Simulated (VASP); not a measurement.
CaO: single point with PBE

The system is CaO.

```
CELL_PARAMETERS angstrom
0.00000 2.40550 2.40550
2.40550 0.00000 2.40550
2.40550 2.40550 0.00000
ATOMIC_POSITIONS crystal
Ca 0.00000 0.00000 0.00000
O 0.50000 0.50000 0.50000
```

* Program: VASP 6.6.1
* Task: single point
* Functional: PBE
* Potentials or basis: VASP PAW PBE potentials, release 64 (Ca_sv, O)
* Cutoff: 600 eV
* k mesh: 4 × 4 × 4
* Occupations: gaussian, width 0.01 eV
* Spin: no spin polarisation

- Pressure: 1.8 GPa
- Band gap on the k mesh: 3.63 eV (least direct gap 4.01 eV)

Levels at points of the mesh, in eV from the valence-band top:
| k point | band 6 | band 7 | band 8 | band 9 | band 10 | band 11 |
| --- | --- | --- | --- | --- | --- | --- |
| (0.00, 0.00, 0.00) | 0.00 | 0.00 | 0.00 | 4.69 | 6.21 | 6.21 |
| (0.50, 0.00, 0.00) | -2.63 | -1.20 | -1.20 | 7.03 | 8.33 | 8.33 |
| (0.50, 0.50, 0.00) | -1.30 | -0.38 | -0.38 | 3.63 | 8.02 | 8.87 |

It took 6 s on 1 thread of Intel Xeon 8481C, on a shared host, peak memory 0.15 GiB.

Caveat: the k points lie up to 0.57 Å⁻¹ apart. A k mesh can miss the band edges.
